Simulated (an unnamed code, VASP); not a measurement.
# ScGeH: VASP beside the unnamed code

Contents of INCAR:

```
SYSTEM = ScGeH
ALGO     = Normal         ! electronic algorithm
EDIFF    = 1E-6           ! SCF threshold, eV
ENCUT    = 520            ! plane-wave cutoff, eV
GGA      = PE             ! functional
ISIF     = 2              ! what is computed and relaxed
ISMEAR   = 0              ! smearing method
LASPH    = .TRUE.         ! aspherical terms in the spheres
LCHARG   = .TRUE.         ! write CHGCAR
LELF     = .TRUE.         ! ELF
LREAL    = .FALSE.        ! projectors in reciprocal space
LVHAR    = .TRUE.       
LWAVE    = .FALSE.        ! write WAVECAR
NBANDS   = 35             ! bands
NELM     = 100            ! most SCF steps
PREC     = Accurate       ! precision mode
SIGMA    = 0.1            ! smearing width, eV
```

File KPOINTS:

```
k-points
0
G
  6 6 4
  0 0 0
```

File POSCAR:

```
ScGeH
1.0
    3.8062233200      0.0000000000      0.0000000000
   -1.9031116600      3.2962860900      0.0000000000
    0.0000000000      0.0000000000      6.8511525400
Sc Ge H
2 2 2
Direct
    0.0000000000      0.0000000000      0.5000000000
    0.0000000000      0.0000000000      0.0000000000
    0.6666666700      0.3333333300      0.2500000000
    0.3333333300      0.6666666700      0.7500000000
    0.3333333300      0.6666666700      0.2500000000
    0.6666666700      0.3333333300      0.7500000000
```

Input for the unnamed code:

```yaml
crystal:
  lattice:
    - [3.80622332, 0.0, 0.0]
    - [-1.90311166, 3.29628609, 0.0]
    - [0.0, 0.0, 6.85115254]
  atoms:
    - { symbol: Sc, position: [0.0, 0.0, 0.5] }
    - { symbol: Sc, position: [0.0, 0.0, 0.0] }
    - { symbol: Ge, position: [0.66666667, 0.33333333, 0.25] }
    - { symbol: Ge, position: [0.33333333, 0.66666667, 0.75] }
    - { symbol: H, position: [0.33333333, 0.66666667, 0.25] }
    - { symbol: H, position: [0.66666667, 0.33333333, 0.75] }
basis:
  ecutwfc: 420
kpoints:
  mp_grid: { grid: [6, 6, 4] }
hamiltonian:
  xc: pbe
scf:
  occupations: { method: gaussian, width: 0.1 }
  lower_state_search: "off"
output:
  forces: true
  stress: true
  eigenvalues: true
```

Change from the starting cell: species swapped into the CeAsPd type (P6_3/mmc, No. 194).

Alike in both runs: task single point; functional PBE; k mesh 6 × 6 × 4; occupations gaussian, width 0.1 eV; no spin polarisation.

|  | VASP | unnamed code |
| --- | --- | --- |
| version | VASP 6.6.1 | unnamed code |
| potentials or method | VASP PAW PBE potentials, release 64 (Sc_sv, Ge_d, H) | scalar-relativistic, plane waves, PAW |
| plane-wave cutoff (eV) | 520 | 420 |
| valence electrons in the cell | 52 | 52 |

|  | VASP | unnamed code | unnamed code less VASP |
| --- | --- | --- | --- |
| gap on the k mesh at the Fermi level (eV) | none | none | - |
| pressure (GPa) | 0.7 | 0.6 | -0.08 |
| traceless stress, the component that is largest in VASP (GPa) | 2.68 | 2.66 | -0.018 |

A gap of «none» marks a metal or a gap that the smearing closes. The functional is the same, so the differences come from potentials, cutoffs and numerics.

Run times:

|  | VASP | unnamed code |
| --- | --- | --- |
| wall time | not given | 3.2 s |
| run on | 1 core | 1 thread |
| processor | Intel Xeon 6975P-C (Granite Rapids) | Arm Neoverse V1 |
| launch command | `mpirun -np 1 vasp_std > vasp.out` | `dft run input.yaml --threads 1 --pin off --max-ram 2048MiB --backend cpu --events-out ev --progress --plain --runs-dir out` |

Each time is that of a single run on a shared host, so it is rough. A time includes anything else that the run computed. The unnamed code was a development build.
